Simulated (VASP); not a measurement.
# Ce (Fm-3m) in VASP: a series of runs, part 2 of 2

VASP 6.6.1. The steps go on from the part before.

### Step 4. Single point, PBE

This run uses another cell than the first one, of 26.88 Å³/atom.

Input file INCAR:

```
ALGO = Normal ; EDIFF = 1E-6
ENCUT = 500 ; GGA = PE
GGA_COMPAT = F ; ISIF = 2
ISMEAR = -1 ; LASPH = T
LCHARG = F ; LMAXMIX = 6
LREAL = F ; LWAVE = F
NBANDS = 12 ; NELM = 200
PREC = Accurate ; SIGMA = 0.1
```

Input file KPOINTS:

```
k-points
0
Gamma
  11 11 11
```

Input file POSCAR:

```
Ce
1.0
    0.0000000000      2.3774557369      2.3774557369
    2.3774557369      0.0000000000      2.3774557369
    2.3774557369      2.3774557369      0.0000000000
Ce
1
Direct
    0.0000000000      0.0000000000      0.0000000000
```

Potentials or basis: VASP PAW PBE potentials, release 64 (Ce).

Run with:

```
$ cat potpaw_PBE.64/Ce/POTCAR > POTCAR
$ mpirun -np 1 vasp_std > vasp.out
```

OUTCAR:

```text
EDIFF = 1E-6
   ENCUT = 500
   GGA = PE
   ISIF = 2
   ISMEAR = -1
   LASPH = T
   LREAL = F
   NELM = 200
   PREC = Accurate

 ion  position               nearest neighbor table
   1  0.000  0.000  0.000-

  LATTYP: Found a face centered cubic cell.
 ALAT       =     4.7549114738

  Lattice vectors:

 A1 = (   0.0000000000,   2.3774557369,   2.3774557369)
 A2 = (   2.3774557369,   0.0000000000,   2.3774557369)
 A3 = (   2.3774557369,   2.3774557369,   0.0000000000)

Analysis of symmetry for initial positions (statically):
=====================================================================
 Subroutine PRICEL returns:
 Original cell was already a primitive cell.

 Routine SETGRP: Setting up the symmetry group for a
 face centered cubic supercell.

 Subroutine GETGRP returns: Found 48 space group operations
 (whereof 48 operations were pure point group operations)
 out of a pool of 48 trial point group operations.

The static configuration has the point symmetry O_h .

Analysis of symmetry for dynamics (positions and initial velocities):
=====================================================================
 Subroutine PRICEL returns:
[... 167 lines left out ...]
      4      -6.7236      2.00000
      5       6.3288      2.00000
      6       9.0803      1.65434
      7       9.6540      0.03039
      8       9.6540      0.03039
      9       9.6540      0.03039
     10      10.3918      0.00002
     11      10.3918      0.00002
     12      10.3918      0.00002
[... 331 lines left out ...]
 k-point    24 :      -0.1818    0.1818    0.0000
  band No.  band energies     occupation
      1     -25.1639      2.00000
      2      -8.3271      2.00000
      3      -7.4169      2.00000
      4      -6.8912      2.00000
      5       8.6796      1.99243
      6       8.7813      1.97921
      7       9.2063      1.15146
      8       9.7606      0.01058
      9       9.8226      0.00570
     10       9.9085      0.00242
     11      10.0687      0.00049
     12      10.2995      0.00005

 [... further k-points ...]

------------------------ aborting loop because EDIFF is reached ----------------------------------------

  FORCE on cell =-STRESS in cart. coord.  units (eV):
  Direction    XX          YY          ZZ          XY          YZ          ZX
  --------------------------------------------------------------------------------------
  -------------------------------------------------------------------------------------
  Total       -0.0482206     -0.0482206     -0.0482206     -0.0000000     -0.0000000      0.0000000
  in kB       -2.8745919     -2.8745919     -2.8745919     -0.0000000     -0.0000000      0.0000000
  external PRESSURE =      -2.8745919 kB  Pullay stress =       0.0000000 kB

 VOLUME and BASIS-vectors are now :
 -----------------------------------------------------------------------------
  energy-cutoff  :      500.00
  volume of cell :       26.88
      direct lattice vectors                 reciprocal lattice vectors
     0.000000000  2.377455737  2.377455737    -0.210308858  0.210308858  0.210308858
     2.377455737  0.000000000  2.377455737     0.210308858 -0.210308858  0.210308858
     2.377455737  2.377455737  0.000000000     0.210308858  0.210308858 -0.210308858

 POSITION                                       TOTAL-FORCE (eV/Angst)
 -----------------------------------------------------------------------------------
      0.00000      0.00000      0.00000         0.000000     -0.000000      0.000000
 -----------------------------------------------------------------------------------
    total drift:                                0.000000     -0.000000     -0.000000

  FREE ENERGIE OF THE ION-ELECTRON SYSTEM (eV)
  ---------------------------------------------------
  free  energy   TOTEN  =        -5.9747038431 eV

  energy  without entropy=       -5.8782634979  energy(sigma->0) =       -5.92648367
```

OSZICAR:

```text
N       E                     dE             d eps       ncg     rms          rms(c)
DAV:   1     0.928285517982E+02    0.92829E+02   -0.50606E+03  1352   0.124E+03
DAV:   2    -0.515778944259E+00   -0.93344E+02   -0.87652E+02  1740   0.187E+02
DAV:   3    -0.632460664159E+01   -0.58088E+01   -0.55853E+01  1532   0.679E+01
DAV:   4    -0.654625497534E+01   -0.22165E+00   -0.21589E+00  2512   0.986E+00
DAV:   5    -0.655078856900E+01   -0.45336E-02   -0.45285E-02  2144   0.156E+00    0.924E+00
DAV:   6    -0.655937658514E+01   -0.85880E-02   -0.11333E+01  2124   0.209E+01    0.664E+00
DAV:   7    -0.606353460442E+01    0.49584E+00   -0.53578E+00  2256   0.187E+01    0.395E+00
DAV:   8    -0.597509458093E+01    0.88440E-01   -0.85185E-01  2176   0.629E+00    0.686E-01
DAV:   9    -0.597414265214E+01    0.95193E-03   -0.54524E-02  2332   0.169E+00    0.180E-01
DAV:  10    -0.597470103296E+01   -0.55838E-03   -0.25417E-03  2280   0.285E-01    0.103E-01
DAV:  11    -0.597470313441E+01   -0.21014E-05   -0.16926E-04  2220   0.104E-01    0.298E-02
DAV:  12    -0.597470571531E+01   -0.25809E-05   -0.88202E-06  2204   0.200E-02    0.108E-02
DAV:  13    -0.597470399164E+01    0.17237E-05   -0.84947E-06  2380   0.213E-02    0.299E-03
DAV:  14    -0.597470384312E+01    0.14852E-06   -0.28856E-07   972   0.411E-03
   1 F= -.59747038E+01 E0= -.59264837E+01  d E =-.964403E-01
```

stdout:

```text
POSCAR found type information on POSCAR Ce
 POSCAR found :  1 types and       1 ions
 scaLAPACK will be used
 LDA part: xc-table for (Slater+PW92), standard interpolation
 POSCAR, INCAR and KPOINTS ok, starting setup
 FFT: planning ... GRIDC
 FFT: planning ... GRID_SOFT
 FFT: planning ... GRID
 WAVECAR not read
 entering main loop
```

Wall time 45 s (1 thread of Intel Xeon 8481C, shared host); peak memory 0.18 GiB.

What came out:

- Free energy: -5.9747 eV
- Pressure: -0.3 GPa
- Band gap on the k mesh: zero (bands 6 and 7 overlap by 0.35 eV)

Levels at points of the mesh, in eV from the Fermi level:
| k point | band 2 | band 3 | band 4 | band 5 | band 6 | band 7 | band 8 | band 9 | band 10 | band 11 |
| --- | --- | --- | --- | --- | --- | --- | --- | --- | --- | --- |
| (0.00, 0.00, 0.00) | -15.96 | -15.96 | -15.96 | -2.91 | -0.16 | 0.42 | 0.42 | 0.42 | 1.15 | 1.15 |

Caveat: spin-orbit coupling is left out, which moves the levels of the heavy elements; semilocal functionals describe open f shells poorly, which spoils levels, moments and volumes.

### Step 5. Summary

```tsv
spin	cell	smearing	gap on the mesh (eV)	pressure (GPa)	moment (μB)
collinear, ferromagnetic start	a = 3.349 Å, angles 60.0°, 1 atom	gaussian 0.03 eV	none	-0.2	0.00
collinear, ferromagnetic start	a = 3.349 Å, angles 60.0°, 1 atom	gaussian 0.2 eV	none	0.0	0.00
off	a = 3.362 Å, angles 60.0°, 1 atom	fermi-dirac 0.1 eV	none	-0.3	-
```

Alike in all rows: task single point; level PBE; potentials or basis VASP PAW PBE potentials, release 64 (Ce); k mesh 11 × 11 × 11; cutoff (eV) 500.

Caveats: spin-orbit coupling is left out, which moves the levels of the heavy elements; semilocal functionals describe open f shells poorly, which spoils levels, moments and volumes; the magnetic or orbital state may not be the lowest (at least some runs); the moments typed at the start vanished in this run (at least some runs).

Total energies depend on the potentials used, so only differences within one code and one set of settings carry meaning.
